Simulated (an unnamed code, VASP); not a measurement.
## LiMgOF in VASP and in the unnamed code

```
Li F Mg O
1.0
     2.94227    0.00000    0.00000
     0.00000    2.94227    0.00000
     0.00000    0.00000   16.62830
Li F Mg O
4 4 4 4
Direct
  0.00000 0.00000 0.00000
  0.50000 0.50000 0.12008
  0.00000 0.00000 0.24015
  0.50000 0.50000 0.36023
  0.50000 0.50000 0.00000
  0.00000 0.00000 0.12008
  0.50000 0.50000 0.24015
  0.00000 0.00000 0.36023
  0.00000 0.00000 0.48031
  0.50000 0.50000 0.61023
  0.00000 0.00000 0.74015
  0.50000 0.50000 0.87008
  0.50000 0.50000 0.48031
  0.00000 0.00000 0.61023
  0.50000 0.50000 0.74015
  0.00000 0.00000 0.87008
```

Alike in both runs: task relaxation of the atoms; functional PBE; k mesh 8 × 8 × 2; occupations gaussian, width 0.05 eV; no spin polarisation.

```csv
,VASP,unnamed code
version,VASP 6.6.1,unnamed code
potentials or method,"VASP PAW PBE potentials, release 64 (Li_sv, F, Mg, O), cutoff 650 eV","scalar-relativistic, plane waves, PAW"
valence electrons in the cell,72,104
```

VASP gave:

| Property | Result |
| --- | --- |
| gap on the k mesh at the Fermi level, each at its own relaxed structure (eV) | 5.13 |

Estimate the unnamed code's values.

gap on the k mesh at the Fermi level, each at its own relaxed structure (eV): 5.14.

VASP's potentials hold 72 valence electrons a cell and the unnamed code's 104, so a difference there can come from the potentials and not from the codes. The unnamed code's warnings: stress scf threshold loose.

Run times:

- unnamed code: 57 s of wall time on 4 threads of an Intel Xeon at 2.7 GHz, started by `dft run input.yaml --threads 4 --pin off --max-ram 10240MiB --backend cpu --events-out ev --progress --plain --runs-dir out`.

Each run was timed once on a host shared with other jobs, which can slow it. The unnamed code's time covers its whole relaxation, of 6 steps. The unnamed code was a development build.
